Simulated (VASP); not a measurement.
A run of VASP 6.6.1:

INCAR

```
SYSTEM = Sc2BSb3
PREC = Accurate
ENCUT = 500
EDIFF = 1E-6
ISMEAR = 0
SIGMA = 0.2
LREAL = .FALSE.
LASPH = .TRUE.
NELM = 120
ALGO = Normal
ISIF = 2
LWAVE = .FALSE.
LCHARG = .FALSE.
GGA = PE
NBANDS = 29
GGA_COMPAT = .FALSE.
```

The input KPOINTS:

```
Automatic mesh
0
G
  4 4 2
  0 0 0
```

POSCAR

```
Sc2BSb3
1.0
    3.0612728474     -3.0519668621      0.0000000000
    3.0612728474      3.0519668621      0.0000000000
    0.0000000000      0.0000000000      8.1427005307
Sc B Sb
2 1 3
Direct
    0.0000000000      0.5000000000      0.5942861845
    0.5000000000      0.0000000000      0.5942861845
    0.0000000000      0.0000000000      0.7731420448
    0.0000000000      0.5000000000     -0.0257057400
    0.5000000000      0.0000000000     -0.0257057400
    0.0000000000      0.0000000000      0.3478886863
```

Potentials or basis: VASP PAW PBE potentials, release 64 (Sc_sv, B, Sb).

Launch:

```console
$ cat potpaw_PBE.64/Sc_sv/POTCAR potpaw_PBE.64/B/POTCAR potpaw_PBE.64/Sb/POTCAR > POTCAR
$ mpirun -np 1 vasp_std > vasp.out
```

Hardware: 1 thread of Intel Xeon 8481C (shared host).

Question: How long does it take, and how much memory?

Answer: It took 63 s on 1 thread of Intel Xeon 8481C, on a shared host, peak memory 0.26 GiB. Counts: scf iterations 16, k points 14.
